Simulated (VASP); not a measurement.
Input of a VASP 6.6.1 run:

Contents of INCAR:

```
ALGO = Normal ; EDIFF = 1E-8
ENCUT = 520 ; GGA = PS
ISIF = 2 ; ISMEAR = -1
ISPIN = 2 ; LASPH = True
LCHARG = False ; LEFG = True
LMAXMIX = 4 ; LORBIT = 11
LREAL = False ; LWAVE = False
MAGMOM = 3.5 3.5 3.5 3.5 0 0 0 0 ; NBANDS = 48
NELM = 150 ; PREC = Accurate
SIGMA = 0.05
```

Contents of KPOINTS:

```
k-points
0
Gamma
  7 7 7
```

The input POSCAR:

```
MnSi
1.0
    4.5480000000      0.0000000000      0.0000000000
    0.0000000000      4.5480000000      0.0000000000
    0.0000000000      0.0000000000      4.5480000000
Mn Si
4 4
Direct
    0.1380000000      0.1380000000      0.1380000000
    0.3620000000      0.8620000000      0.6380000000
    0.6380000000      0.3620000000      0.8620000000
    0.8620000000      0.6380000000      0.3620000000
    0.8460000000      0.8460000000      0.8460000000
    0.6540000000      0.1540000000      0.3460000000
    0.3460000000      0.6540000000      0.1540000000
    0.1540000000      0.3460000000      0.6540000000
```

Potentials or basis: VASP PAW PBE potentials, release 64 (Mn_pv, Si).

Launch:

```console
$ cat potpaw_PBE.64/Mn_pv/POTCAR potpaw_PBE.64/Si/POTCAR > POTCAR
$ mpirun -np 1 vasp_std > vasp.out
```

Question: Predict the net moment.

Answer: 3.93 μB per cell.

Question: Predict the largest force.

Answer: 0.261 eV/Å.

Question: Estimate the pressure.

Answer: -10.5 GPa.

Forces in eV/Å, atoms in the order of the input:
```
Mn  -0.151 -0.151 -0.151
Mn   0.151  0.151 -0.151
Mn  -0.151  0.151  0.151
Mn   0.151 -0.151  0.151
Si  -0.066 -0.066 -0.066
Si   0.066  0.066 -0.066
Si  -0.066  0.066  0.066
Si   0.066 -0.066  0.066
```

Caveat: the cell stands under tension; without QUAD_EFG the Cq values of the log hold for a quadrupole moment of 1 mb, not for the nuclei; the PAW data sets were made with another functional, which shifts forces and pressure a little.

Time and hardware: the VASP run behind this (8 atoms in its input) took 6.2 min on one MPI rank of Intel Xeon 8481C. The host was shared with other jobs, which can slow a run.
